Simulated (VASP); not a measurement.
A run of VASP 6.6.1 is set up as follows.

The input INCAR:

```
PREC     = Accurate       # precision mode
ENCUT    = 600            # plane-wave cutoff, eV
EDIFF    = 1E-6           # SCF threshold, eV
ISMEAR   = 0              # smearing method
SIGMA    = 0.2            # smearing width, eV
LREAL    = F              # projectors in reciprocal space
LASPH    = T              # aspherical terms in the spheres
NELM     = 120            # most SCF steps
ALGO     = Normal         # electronic algorithm
ISIF     = 2              # what is computed and relaxed
LWAVE    = F              # write WAVECAR
LCHARG   = T              # write CHGCAR
GGA      = PE             # functional
LELF     = T              # ELF
LVHAR    = T            
NBANDS   = 31             # bands
GGA_COMPAT= F
```

File KPOINTS:

```
regular mesh
0
Gamma
  5 5 3
```

The input POSCAR:

```
Hf2ZrC3
1.0
    3.4928209452      0.0000000000      0.0000000000
    0.0000000000      3.4928209452      0.0000000000
    0.0000000000      0.0000000000      8.0611545851
Zr Hf C
1 2 3
Direct
    0.0000000000      0.0000000000      0.5239712086
    0.5000000000      0.5000000000      0.8269955780
    0.0000000000      0.0000000000      0.1368559526
    0.5000000000      0.0000000000      0.9873329421
    0.0000000000      0.5000000000      0.9873329421
    0.5000000000      0.5000000000      0.5375104165
```

Potentials or basis: VASP PAW PBE potentials, release 64 (Zr_sv, Hf_pv, C).

Launch:

```sh
$ cat potpaw_PBE.64/Zr_sv/POTCAR potpaw_PBE.64/Hf_pv/POTCAR potpaw_PBE.64/C/POTCAR > POTCAR
$ mpirun -np 1 vasp_std > vasp.out
```

Q: What does it give for the band gap on the k mesh?

A: Zero (bands 22 and 23 overlap by 0.04 eV).

Q: What does it give for the pressure?

A: -0.1 GPa.

Q: Predict the largest force.

A: 0.074 eV/Å.

Forces in eV/Å, atoms in the order of the input:
```
Zr   0.000  0.000 -0.027
Hf   0.000  0.000  0.057
Hf   0.000  0.000 -0.074
C    0.000  0.000 -0.003
C    0.000  0.000 -0.003
C    0.000  0.000  0.050
```

Caveat: spin-orbit coupling is left out, which moves the levels of the heavy elements.

Time and hardware: the PBE single point behind this (6 atoms in its input) needed 50 s of wall time on one MPI rank of Intel Xeon 8481C. The host was shared with other jobs.
